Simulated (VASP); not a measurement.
MnO2: single point with PBE+U

MnO2:

```
Mn O
1.0
     1.32604    0.76559    4.25535
    -1.32604    0.76559    4.25535
     0.00000   -1.53118    4.25535
Mn O
1 2
Direct
  0.00000 0.00000 0.00000
  0.26436 0.26436 0.26436
  0.73564 0.73564 0.73564
```

```yaml
Program: VASP 6.6.1
Task: single point
Functional: PBE
Potentials_or_basis: VASP PAW PBE potentials, release 64 (Mn_pv, O)
Cutoff: 520 eV
k_mesh: 12 × 12 × 12
Occupations: gaussian, width 0.02 eV
Spin: no spin polarisation
Hubbard_terms: Mn d U = 3.9 eV
Dipole_correction: no
Further_INCAR_settings: ALGO = Normal; EDIFF = 1e-06; NBANDS = 20
```

* Pressure: 67.6 GPa
* Largest force: 4.371 eV/Å
* Band gap on the k mesh: zero (an odd number of electrons rules out a gap without spin polarisation)

Forces in eV/Å, atoms in the order of the input:
```
Mn   0.000  0.000  0.000
O    0.000  0.000 -4.371
O    0.000  0.000  4.371
```

Stress tensor (GPa, compression positive):
```
74.51  0.00  0.00
 0.00 74.51  0.00
 0.00  0.00 53.85
```

Levels at points of the mesh, in eV from the Fermi level:
| k point | band 9 | band 10 | band 11 | band 12 | band 13 | band 14 | band 15 | band 16 | band 17 | band 18 |
| --- | --- | --- | --- | --- | --- | --- | --- | --- | --- | --- |
| (0.00, 0.00, 0.00) | -2.01 | -2.01 | -1.96 | -1.37 | -1.37 | 1.40 | 4.84 | 4.84 | 8.85 | 11.80 |
| (0.50, 0.00, 0.00) | -5.16 | -3.66 | -3.23 | -0.33 | -0.20 | 0.39 | 4.28 | 4.59 | 13.10 | 14.74 |
| (0.50, 0.50, 0.00) | -4.29 | -3.81 | -2.82 | -0.53 | -0.33 | 0.34 | 4.47 | 4.72 | 12.30 | 13.11 |
| (0.50, 0.50, 0.50) | -3.79 | -2.09 | -2.09 | -1.36 | -1.36 | 1.64 | 4.87 | 4.87 | 10.71 | 12.27 |

Eigenvalues of the final occupation matrices:
```csv
site,spin,trace,eigenvalues
site 1 d,1,2.72,0.45 0.45 0.52 0.65 0.65
site 1 d,2,2.72,0.45 0.45 0.52 0.65 0.65
```

It took 100 s on 1 thread of Intel(R) Xeon(R) 6975P-C (Granite Rapids), with other jobs on the host, peak memory 0.26 GiB.

Caveat: the stress differs along the axes, from 54 to 75 GPa; an odd number of electrons without spin polarisation forces a metal; a magnetic or distorted state may lie lower; the run has no spin polarisation; U without spin polarisation on a metal has little footing. Spin polarisation is off, so any magnetic state and its effect on volume and gap are missing.
